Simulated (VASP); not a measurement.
# Co (Im-3m) in VASP: notebook

The runs below take Co through single point, relaxation of cell and atoms, with LDA.

Program: VASP 6.6.1. These are calculated values, not measurements. Logs are shortened: lines on timing, memory, paths and dates and some standing lists are left out, and cuts for length are marked.

## Step 1: The cell of the first run

Symmetry: Im-3m, No. 229, cubic system. Conventional cell: a = 2.769 Å, b = 2.769 Å, c = 2.769 Å, α = 90.00°, β = 90.00°, γ = 90.00°. Within 3.2 Å of Co (site symmetry m-3m) lie 14 Co at 2.40 to 2.77 Å.

This isn't the form of Co at room conditions, which is hcp.

## Step 2: Single point, LDA (10.61 Å³/atom)

File INCAR:

```
SYSTEM = Co
PREC = Accurate
ENCUT = 520
EDIFF = 1E-7
ISMEAR = -1
SIGMA = 0.1
LREAL = .False.
LASPH = .True.
NELM = 80
ALGO = Normal
ISIF = 2
LWAVE = .False.
LCHARG = .False.
NBANDS = 10
```

File KPOINTS:

```
Automatic mesh
0
Gamma
  18 18 18
  0 0 0
```

File POSCAR:

```
Co
1.0
   -1.3844049985      1.3844049985      1.3844049985
    1.3844049985     -1.3844049985      1.3844049985
    1.3844049985      1.3844049985     -1.3844049985
Co
1
Direct
    0.0000000000      0.0000000000      0.0000000000
```

Potentials or basis: VASP PAW LDA potentials, release 64 (Co).

Command:

```console
cat potpaw_LDA.64/Co/POTCAR > POTCAR
mpirun -np 1 vasp_std > vasp.out
```

OUTCAR:

```text
SYSTEM = Co
   PREC = Accurate
   ENCUT = 520
   EDIFF = 1E-7
   ISMEAR = -1
   LREAL = .False.
   LASPH = .True.
   NELM = 80
   ISIF = 2

 ion  position               nearest neighbor table
   1  0.000  0.000  0.000-

  LATTYP: Found a body centered cubic cell.
 ALAT       =     2.7688099970

  Lattice vectors:

 A1 = (  -1.3844049985,   1.3844049985,   1.3844049985)
 A2 = (   1.3844049985,  -1.3844049985,   1.3844049985)
 A3 = (   1.3844049985,   1.3844049985,  -1.3844049985)

Analysis of symmetry for initial positions (statically):
=====================================================================
 Subroutine PRICEL returns:
 Original cell was already a primitive cell.

 Routine SETGRP: Setting up the symmetry group for a
 body centered cubic supercell.

 Subroutine GETGRP returns: Found 48 space group operations
 (whereof 48 operations were pure point group operations)
 out of a pool of 48 trial point group operations.

The static configuration has the point symmetry O_h .

Analysis of symmetry for dynamics (positions and initial velocities):
=====================================================================
 Subroutine PRICEL returns:
 Original cell was already a primitive cell.

 Routine SETGRP: Setting up the symmetry group for a
 body centered cubic supercell.

 Subroutine GETGRP returns: Found 48 space group operations
 (whereof 48 operations were pure point group operations)
 out of a pool of 48 trial point group operations.

The dynamic configuration has the point symmetry O_h .

 Subroutine INISYM returns: Found 48 space group operations
 (whereof 48 operations are pure point group operations),
 and found     1 'primitive' translations

----------------------------------------------------------------------------------------

                                     Primitive cell

  volume of cell :      10.6133

  direct lattice vectors                    reciprocal lattice vectors
    -1.384404998  1.384404998  1.384404998     0.000000000  0.361165989  0.361165989
     1.384404998 -1.384404998  1.384404998     0.361165989  0.000000000  0.361165989
     1.384404998  1.384404998 -1.384404998     0.361165989  0.361165989  0.000000000

  length of vectors
     2.397859796  2.397859796  2.397859796     0.510765839  0.510765839  0.510765839

  position of ions in fractional coordinates (direct lattice)
     0.000000000  0.000000000  0.000000000

  ion indices of the primitive-cell ions
   primitive index   ion index
                 1           1

----------------------------------------------------------------------------------------

 KPOINTS: Automatic mesh

Automatic generation of k-mesh.
 Grid dimensions read from file:
 generate k-points for:   18   18   18

 Generating k-lattice:

  Cartesian coordinates                     Fractional coordinates (reciprocal lattice)
     0.000000000  0.020064777  0.020064777     0.055555556  0.000000000  0.000000000
     0.020064777  0.000000000  0.020064777     0.000000000  0.055555556  0.000000000
     0.020064777  0.020064777  0.000000000     0.000000000  0.000000000  0.055555556

  Length of vectors
     0.028375880  0.028375880  0.028375880

  Shift w.r.t. Gamma in fractional coordinates (k-lattice)
     0.000000000  0.000000000  0.000000000

 Subroutine IBZKPT returns following result:
 ===========================================

 Found    195 irreducible k-points:

 Following reciprocal coordinates:
            Coordinates               Weight
  0.000000  0.000000  0.000000      1.000000
  0.055556  0.000000  0.000000     12.000000
  0.111111  0.000000  0.000000     12.000000
  0.166667  0.000000  0.000000     12.000000
  0.222222  0.000000  0.000000     12.000000
  0.277778  0.000000  0.000000     12.000000
[... 16 lines left out ...]
  0.333333  0.111111 -0.000000     48.000000
  0.388889  0.111111 -0.000000     48.000000
 [... further k-points ...]
   k-points           NKPTS =    195   k-points in BZ     NKDIM =    195   number of bands    NBANDS=     10
   number of dos      NEDOS =    301   number of ions     NIONS =      1
   total plane-waves  NPLWV =   5832
   dimension x,y,z NGX =    18 NGY =   18 NGZ =   18
   dimension x,y,z NGXF=    36 NGYF=   36 NGZF=   36
   ions per type =               1
   NGX,Y,Z   is equivalent  to a cutoff of  12.48, 12.48, 12.48 a.u.
   NGXF,Y,Z  is equivalent  to a cutoff of  24.96, 24.96, 24.96 a.u.
 SYSTEM =  Co
   PREC   = accura    normal or accurate (medium, high low for compatibility)
   ISTART =      0    job   : 0-new  1-cont  2-samecut
   ICHARG =      2    charge: 1-file 2-atom 10-const
   ISPIN  =      1    spin polarized calculation?
   LNONCOLLINEAR =      F non collinear calculations
   LSORBIT =      F    spin-orbit coupling
   LASPH  =      T    aspherical Exc in radial PAW
   ENCUT  =  520.0 eV  38.22 Ry    6.18 a.u.   4.46  4.46  4.46*2*pi/ulx,y,z
   NELM   =     80;   NELMIN=  2; NELMDL= -5     # of ELM steps
[... 60 lines left out ...]
      4       8.2776      2.00000
      5       9.8474      1.87760
      6       9.8474      1.87760
      7      36.1916      0.00000
      8      36.1916      0.00000
      9      36.1916      0.00000
     10      41.8129      0.00000

 k-point     2 :       0.0556    0.0000    0.0000
  band No.  band energies     occupation
      1       1.4081      2.00000
      2       8.2415      2.00000
      3       8.2742      2.00000
      4       8.3470      2.00000
      5       9.8097      1.91437
      6       9.8502      1.87435
      7      35.3326      0.00000
      8      36.0142      0.00000
      9      36.1021      0.00000
     10      41.0364      0.00000

 k-point     3 :       0.1111    0.0000    0.0000
  band No.  band energies     occupation
      1       1.7989      2.00000
      2       8.1383      2.00000
      3       8.2553      2.00000
      4       8.5501      2.00000
      5       9.7184      1.96475
      6       9.8593      1.86322
      7      33.2827      0.00000
      8      35.3522      0.00000
      9      35.8761      0.00000
     10      39.7773      0.00000

 k-point     4 :       0.1667    0.0000    0.0000
  band No.  band energies     occupation
      1       2.4243      2.00000
      2       7.9829      2.00000
      3       8.2036      2.00000
      4       8.8716      1.99999
      5       9.6285      1.98549
      6       9.8763      1.83989
      7      30.7058      0.00000
      8      34.2183      0.00000
      9      35.5961      0.00000
     10      37.7950      0.00000

 k-point     5 :       0.2222    0.0000    0.0000
  band No.  band energies     occupation
      1       3.2335      2.00000
      2       7.7964      2.00000
      3       8.1315      2.00000
      4       9.2848      1.99953
      5       9.5934      1.98977
      6       9.9023      1.79706
      7      27.9587      0.00000
      8      32.9251      0.00000
      9      35.3250      0.00000
     10      35.9605      0.00000

 k-point     6 :       0.2778    0.0000    0.0000
  band No.  band energies     occupation
      1       4.1203      2.00000
      2       7.6028      2.00000
      3       8.1377      2.00000
      4       9.6239      1.98614
      5       9.7508      1.95157
      6       9.9366      1.72548
      7      25.2280      0.00000
      8      31.7074      0.00000
      9      34.3209      0.00000
     10      35.0941      0.00000
[... 183 lines left out ...]
 k-point    21 :       0.2222    0.1111    0.0000
  band No.  band energies     occupation
      1       4.4429      2.00000
      2       7.6138      2.00000
      3       7.8792      2.00000
      4       9.5278      1.99468
      5       9.9770      1.61512
      6      10.1567      0.82077
      7      25.4541      0.00000
      8      28.9940      0.00000
      9      32.9311      0.00000
     10      36.5260      0.00000

 k-point    22 :       0.2778    0.1111    0.0000
  band No.  band energies     occupation
      1       5.1900      2.00000
      2       7.4408      2.00000
      3       8.0281      2.00000
      4       9.6102      1.98790
      5      10.0636      1.27683
      6      10.7261      0.00468
      7      22.8648      0.00000
      8      28.1054      0.00000
      9      31.7889      0.00000
     10      36.3842      0.00000

 k-point    23 :       0.3333    0.1111   -0.0000
  band No.  band energies     occupation
      1       5.6057      2.00000
      2       7.3097      2.00000
      3       8.4559      2.00000
      4       9.7072      1.96841
      5      10.1475      0.86528
      6      11.4009      0.00001
      7      20.5169      0.00000
      8      27.4314      0.00000
      9      30.9208      0.00000
     10      36.2707      0.00000

 k-point    24 :       0.3889    0.1111   -0.0000
  band No.  band energies     occupation
      1       5.7390      2.00000
      2       7.2280      2.00000
      3       8.9018      1.99999
      4       9.7617      1.94613
      5      10.2769      0.34583
      6      12.1325      0.00000
      7      18.6568      0.00000
      8      27.0048      0.00000
      9      30.3756      0.00000
     10      36.1999      0.00000

 [... further k-points ...]

------------------------ aborting loop because EDIFF is reached ----------------------------------------

  FORCE on cell =-STRESS in cart. coord.  units (eV):
  Direction    XX          YY          ZZ          XY          YZ          ZX
  --------------------------------------------------------------------------------------
  -------------------------------------------------------------------------------------
  Total       -1.2740248     -1.2740248     -1.2740248     -0.0000000      0.0000000     -0.0000000
  in kB     -192.3264425   -192.3264425   -192.3264425     -0.0000000      0.0000000     -0.0000000
  external PRESSURE =    -192.3264425 kB  Pullay stress =       0.0000000 kB

 VOLUME and BASIS-vectors are now :
 -----------------------------------------------------------------------------
  energy-cutoff  :      520.00
  volume of cell :       10.61
      direct lattice vectors                 reciprocal lattice vectors
    -1.384404998  1.384404998  1.384404998     0.000000000  0.361165989  0.361165989
     1.384404998 -1.384404998  1.384404998     0.361165989  0.000000000  0.361165989
     1.384404998  1.384404998 -1.384404998     0.361165989  0.361165989  0.000000000

 POSITION                                       TOTAL-FORCE (eV/Angst)
 -----------------------------------------------------------------------------------
      0.00000      0.00000      0.00000        -0.000000      0.000000     -0.000000
 -----------------------------------------------------------------------------------
    total drift:                                0.000000     -0.000000      0.000000

  FREE ENERGIE OF THE ION-ELECTRON SYSTEM (eV)
  ---------------------------------------------------
  free  energy   TOTEN  =        -7.7933727170 eV

  energy  without entropy=       -7.6790252950  energy(sigma->0) =       -7.73619901
```

It took 35 s on 1 thread of AMD EPYC 7R13, shared host; peak memory 0.1 GiB.

What came out:

```
Free energy            : -7.7934 eV
Pressure               : -19.2 GPa
Band gap on the k mesh : zero (an odd number of electrons rules out a gap without spin polarisation)
```

Levels at points of the mesh, in eV from the Fermi level:
| k point | band 1 | band 2 | band 3 | band 4 | band 5 | band 6 | band 7 | band 8 | band 9 | band 10 |
| --- | --- | --- | --- | --- | --- | --- | --- | --- | --- | --- |
| (0.00, 0.00, 0.00) | -8.84 | -1.84 | -1.84 | -1.84 | -0.27 | -0.27 | 26.07 | 26.07 | 26.07 | 31.69 |
| (0.50, 0.00, 0.00) | -4.61 | -2.96 | -0.32 | -0.07 | 0.46 | 0.88 | 7.69 | 19.15 | 20.84 | 24.57 |
| (0.50, 0.50, 0.50) | -4.26 | -4.26 | 0.61 | 0.61 | 0.61 | 10.22 | 10.22 | 10.22 | 16.52 | 16.52 |

Caveat: the cell stands under tension; the run has no spin polarisation.

## Step 3: Single point, LDA (11.01 Å³/atom)

This run uses another cell than the first one, of 11.01 Å³/atom.

File INCAR:

```
  PREC = Accurate
  ENCUT = 520
  EDIFF = 1E-7
  ISMEAR = -1
  SIGMA = 0.1
  LREAL = False
  LASPH = True
  NELM = 100
  ALGO = Normal
  ISIF = 2
  LWAVE = False
  LCHARG = False
  NBANDS = 10
```

File KPOINTS:

```
Automatic mesh
0
Gamma
  18 18 18
```

File POSCAR:

```
Co
1.0
   -1.4012896503      1.4012896503      1.4012896503
    1.4012896503     -1.4012896503      1.4012896503
    1.4012896503      1.4012896503     -1.4012896503
Co
1
Direct
    0.0000000000      0.0000000000      0.0000000000
```

Potentials or basis: VASP PAW LDA potentials, release 64 (Co).

Command:

```console
cat potpaw_LDA.64/Co/POTCAR > POTCAR
mpirun -np 1 vasp_std > vasp.out
```

Wall time 39 s (1 thread of AMD EPYC 7R13, shared host); peak memory 0.1 GiB.

It converged, with:

| Property | Result |
| --- | --- |
| Free energy | -7.7380 eV |
| Pressure | -25.7 GPa |
| Band gap on the k mesh | zero (an odd number of electrons rules out a gap without spin polarisation) |

Levels at points of the mesh, in eV from the Fermi level:
```tsv
k point	band 3	band 4	band 5	band 6	band 7	band 8
(0.00, 0.00, 0.00)	-1.75	-1.75	-0.26	-0.26	25.72	25.72
(0.50, 0.00, 0.00)	-0.31	-0.07	0.48	0.83	7.38	18.84
(0.50, 0.50, 0.50)	0.57	0.57	0.57	9.97	9.97	9.97
```

Caveat: the cell stands under tension; the run has no spin polarisation. Spin polarisation is off, so any magnetic state and its effect on volume and gap are missing.

## Step 4: Relaxation of cell and atoms, LDA

This run uses another cell than the first one, of 11.07 Å³/atom.

File INCAR:

```
SYSTEM = Co
ALGO = Normal
EDIFF = 1E-6
EDIFFG = -0.01
ENCUT = 600
GGA = CA
IBRION = 2
ISIF = 3
ISMEAR = -1
LASPH = .TRUE.
LCHARG = .FALSE.
LREAL = .FALSE.
LWAVE = .FALSE.
NELM = 100
NSW = 80
PREC = Accurate
SIGMA = 0.1
```

File KPOINTS:

```
k-points
0
G
  16 16 16
  0 0 0
```

File POSCAR:

```
Co
1.0
   -1.4041371717      1.4041371717      1.4041371717
    1.4041371717     -1.4041371717      1.4041371717
    1.4041371717      1.4041371717     -1.4041371717
Co
1
Direct
    0.0000000000      0.0000000000      0.0000000000
```

Command:

```console
cat potpaw_LDA.64/Co/POTCAR > POTCAR
mpirun -np 1 vasp_std > vasp.out
```

Wall time 1.7 min (1 thread of AMD EPYC 7R13, shared host); peak memory 0.11 GiB.

The run converged. Its results:

* Free energy: -7.8475 eV
* Relaxed volume: 9.79 Å³/atom
* Relaxed cell: a = 2.335 Å, b = 2.335 Å, c = 2.335 Å, α = 109.47°, β = 109.47°, γ = 109.47°
* Space group after relaxing (to 0.1 Å): Im-3m (No. 229)
* Energy gained by relaxing: 120.2 meV/atom
* Ionic steps: 7
* Pressure after relaxing: 0.0 GPa
* Band gap on the k mesh: zero (an odd number of electrons rules out a gap without spin polarisation)

The path:
| step | energy change (eV) | largest force (eV/Å) | pressure (GPa) | volume (Å³) |
| --- | --- | --- | --- | --- |
| 1 | 0.0000 | 0.0000 | -26.72 | 11.07 |
| 2 | 0.1351 | 0.0000 | 66.66 | 8.37 |
| 3 | -0.1200 | 0.0000 | -1.39 | 9.84 |
| 4 | -0.1202 | 0.0000 | -0.32 | 9.80 |
| 5 | -0.1202 | 0.0000 | 0.42 | 9.78 |
| 6 | -0.1202 | 0.0000 | -0.53 | 9.81 |
| 7 | -0.1202 | 0.0000 | 0.00 | 9.79 |

Final structure:
```
Co
1.0
    -1.34783    1.34783    1.34783
     1.34783   -1.34783    1.34783
     1.34783    1.34783   -1.34783
Co
1
Direct
  0.00000 0.00000 0.00000
```

Levels at points of the mesh, in eV from the Fermi level:
```
           k point  band 1  band 2  band 3  band 4  band 5  band 6  band 7  band 8
(0.00, 0.00, 0.00)   -9.37   -2.06   -2.06   -2.06   -0.31   -0.31   26.85   26.85
(0.50, 0.00, 0.00)   -5.11   -3.32   -0.35   -0.07    0.41    1.00    8.43   19.84
(0.50, 0.50, 0.50)   -4.80   -4.80    0.70    0.70    0.70   10.79   10.79   10.79
```

Caveat: the run has no spin polarisation.

## Step 5: Single point, LDA

This run uses another cell than the first one, of 9.83 Å³/atom.

File INCAR:

```
SYSTEM = Co
PREC     = Accurate       ! precision mode
ENCUT    = 520            ! plane-wave cutoff, eV
EDIFF    = 1E-7           ! SCF threshold, eV
ISMEAR   = -1             ! smearing method
SIGMA    = 0.1            ! smearing width, eV
LREAL    = .FALSE.        ! projectors in reciprocal space
LASPH    = .TRUE.         ! aspherical terms in the spheres
NELM     = 60             ! most SCF steps
ALGO     = Normal         ! electronic algorithm
ISIF     = 2              ! what is computed and relaxed
LWAVE    = .FALSE.        ! write WAVECAR
LCHARG   = .FALSE.        ! write CHGCAR
GGA      = CA             ! functional
NBANDS   = 10             ! bands
```

File KPOINTS:

```
regular mesh
0
G
  27 27 27
  0 0 0
```

File POSCAR:

```
Co
1.0
   -1.3493415908      1.3493415908      1.3493415908
    1.3493415908     -1.3493415908      1.3493415908
    1.3493415908      1.3493415908     -1.3493415908
Co
1
Direct
    0.0000000000      0.0000000000      0.0000000000
```

Command:

```console
cat potpaw_LDA.64/Co/POTCAR > POTCAR
mpirun -np 1 vasp_std > vasp.out
```

Run time: 92 s. Hardware: 1 thread of AMD EPYC 7R13, shared host; peak memory 0.13 GiB.

The run converged. Its results:

| Item | Value |
| --- | --- |
| Free energy | -7.8468 eV |
| Pressure | -0.9 GPa |
| Band gap on the k mesh | zero (an odd number of electrons rules out a gap without spin polarisation) |

Levels at points of the mesh, in eV from the Fermi level:
```tsv
k point	band 2	band 3	band 4	band 5	band 6	band 7	band 8	band 9
(0.00, 0.00, 0.00)	-2.06	-2.06	-2.06	-0.31	-0.31	26.81	26.81	26.81
```

Caveat: the run has no spin polarisation.

## Step 6: Single point, LDA, non-collinear spin, zero start, spin-orbit coupling

This run uses another cell than the first one, of 9.83 Å³/atom.

File INCAR:

```
ALGO = Normal
EDIFF = 1E-6
ENCUT = 520
GGA = CA
GGA_COMPAT = False
ISIF = 2
ISMEAR = -1
LASPH = True
LCHARG = False
LMAXMIX = 4
LORBIT = 11
LORBMOM = True
LREAL = False
LSORBIT = True
LWAVE = False
MAGMOM = 0 0 0
NBANDS = 20
NELM = 150
PREC = Accurate
SIGMA = 0.1
```

File KPOINTS:

```
k-points
0
Gamma
  16 16 16
```

POSCAR is that of step 5.

Potentials or basis: VASP PAW LDA potentials, release 64 (Co).

Command:

```console
cat potpaw_LDA.64/Co/POTCAR > POTCAR
mpirun -np 1 vasp_ncl > vasp.out
```

Run time: 2.1 min. Hardware: 1 thread of AMD EPYC 7R13, shared host; peak memory 0.13 GiB.

The run converged. Its results:

```yaml
Free_energy: -7.8570 eV
Pressure: -0.8 GPa
Net_moment: 0.00 μB per cell
Valence_electrons_inside_the_program's_atomic_spheres: Co 8.49
```

Moments on the atoms (μB; x, y, z):
```
Co  0.00 0.00 0.00
```

## Step 7: The runs side by side

| task | spin | cell | k mesh | cutoff (eV) | gap on the mesh (eV) | pressure (GPa) |
| --- | --- | --- | --- | --- | --- | --- |
| single point | off | a = 2.398 Å, angles 109.5°, 1 atom | 18 × 18 × 18 | 520 | none | -19.2 |
| single point | off | a = 2.427 Å, angles 109.5°, 1 atom | 18 × 18 × 18 | 520 | none | -25.7 |
| relaxation of cell and atoms | off | relaxed from a = 2.432 Å, angles 109.5°, 1 atom | 16 × 16 × 16 | 600 | none | 0.0 |
| single point | off | a = 2.337 Å, angles 109.5°, 1 atom | 27 × 27 × 27 | 520 | none | -0.9 |
| single point | non-collinear, zero start, SOC | a = 2.337 Å, angles 109.5°, 1 atom | 16 × 16 × 16 | 520 | - | -0.8 |

Alike in all rows: level LDA; potentials or basis VASP PAW LDA potentials, release 64 (Co); smearing fermi-dirac 0.1 eV.

Caveats: the cell stands under tension (at least some runs).

Total energies depend on the potentials used, so only differences within one code and one set of settings carry meaning.
